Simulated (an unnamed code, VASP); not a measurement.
## One calculation of SnO2, two programs

```
Sn O
1.0
     4.93506    0.00000    0.00000
     0.00000    4.93508    0.00000
     0.00000    0.00000    3.22260
Sn O
2 4
Direct
  0.50000 0.50000 0.50000
  0.00000 0.00000 0.00000
  0.30766 0.30768 0.00000
  0.80766 0.19232 0.50000
  0.19234 0.80768 0.50000
  0.69234 0.69232 0.00000
```

Alike in both runs: functional PBE; k mesh 6 × 6 × 10; occupations gaussian, width 0.05 eV; no spin polarisation.

The unnamed code relaxed the structure, and its values are those at the end. VASP's run is a single point on that final structure, the one shown.

|  | VASP | unnamed code |
| --- | --- | --- |
| version | VASP 6.6.1 | unnamed code |
| potentials or method | VASP PAW PBE potentials, release 64 (Sn_d, O) | scalar-relativistic, plane waves, PAW |
| plane-wave cutoff (eV) | 520 | 520 |
| valence electrons in the cell | 52 | 52 |

The unnamed code gave:

```
gap on the k mesh at the Fermi level (eV) : 0.42
least direct gap on the mesh (eV)         : 0.42
pressure (GPa)                            : -5.2
rms of the force components (eV/Å)        : 0.000
```

What did VASP give for the same quantities?

gap on the k mesh at the Fermi level (eV): 0.40; least direct gap on the mesh (eV): 0.40; pressure (GPa): -4.7; rms of the force components (eV/Å): 0.013.

The unnamed code's warnings: stress scf threshold loose.

Cost of the runs:

|  | unnamed code | VASP |
| --- | --- | --- |
| wall time | 8.2 s | not given |
| run on | 2 threads | 1 core |
| processor | AMD EPYC 9R45 (Zen 5) | Intel Xeon 6975P-C (Granite Rapids) |
| launch command | `dft run input.yaml --threads 2 --pin off --max-ram 4096MiB --backend cpu --events-out ev --progress --plain --runs-dir out` | `mpirun -np 1 vasp_std > vasp.out` |

Each time is that of a single run on a shared host, so it is rough. The unnamed code's time covers its whole relaxation, of 3 steps. The unnamed code was a development build. These times show the scale of the cost.
